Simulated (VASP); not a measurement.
AlIn2AsP2 (an interface model), 12 atoms in the cell. The cell holds layers of an interface, 12 atoms: a = 4.012 Å, b = 5.674 Å, c = 12.541 Å, α = 90.00°, β = 90.00°, γ = 90.00°. 

```yaml
Program: VASP 6.6.1
Task: single point
Functional: PBEsol
Potentials_or_basis: VASP PAW PBE potentials, release 64 (Al, In_d, P, As)
Cutoff: 400 eV
k_mesh: 6 × 4 × 2
Occupations: fermi-dirac, width 0.05 eV
Spin: no spin polarisation
Dipole_correction: no
Further_INCAR_settings: ALGO = Normal; EDIFF = 1e-06; NBANDS = 56
```

Potentials or basis: VASP PAW PBE potentials, release 64 (Al, In_d, P, As).

The run is started by

```sh
$ cat potpaw_PBE.64/Al/POTCAR potpaw_PBE.64/In_d/POTCAR potpaw_PBE.64/P/POTCAR potpaw_PBE.64/As/POTCAR > POTCAR
$ mpirun -np 1 vasp_std > vasp.out
```

Hardware: 1 thread of Oxide Virtual Turin-like Processor, with other jobs on the host.

Q: How long does it take, and how much memory?

A: Wall time 5.9 min on 1 thread of Oxide Virtual Turin-like Processor, with other jobs on the host, peak memory 0.39 GiB. Counts: scf iterations 14, k points 24.
